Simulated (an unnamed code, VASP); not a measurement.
**BeH2: VASP beside the unnamed code**

```
Be H
1.0
     2.93160    0.00000    0.00000
     0.00000    2.93160    0.00000
     0.00000    0.00000    3.10770
Be H
1 2
Direct
  0.00000 0.00000 0.50000
  0.00000 0.50000 0.50000
  0.50000 0.00000 0.50000
```

Alike in both runs: functional PBE; k mesh 16 × 16 × 14; occupations gaussian, width 0.1 eV; no spin polarisation.

The unnamed code relaxed the structure, and its values are those at the end. VASP's run is a single point on that final structure, the one shown.

|  | VASP | unnamed code |
| --- | --- | --- |
| version | VASP 6.6.1 | unnamed code |
| potentials or method | VASP PAW PBE potentials, release 64 (Be, H), cutoff 520 eV | scalar-relativistic, plane waves, PAW |
| valence electrons in the cell | 4 | 4 |

```csv
,VASP,unnamed code,unnamed code less VASP
gap on the k mesh at the Fermi level (eV),none,none,-
pressure (GPa),-0.1,0.0,+0.08
```

A gap of «none» marks a metal or a gap that the smearing closes. With one functional, cell and mesh, what is left measures potentials, basis and numerics.

How long it took:

|  | VASP | unnamed code |
| --- | --- | --- |
| wall time | not given | 28 s |
| run on | 1 core | 1 thread |
| processor | Intel Xeon Platinum 8175M (Skylake/Cascade Lake) | Arm Neoverse N1 |
| launch command | `mpirun -np 1 vasp_std > vasp.out` | `dft run input.yaml --threads 1 --pin off --max-ram 2048MiB --backend cpu --events-out ev --progress --plain --runs-dir out` |

Each run was timed once on a host shared with other jobs, which can slow it. The unnamed code's time covers its whole relaxation, of 4 steps. The unnamed code was a development build. These times show the scale of the cost.
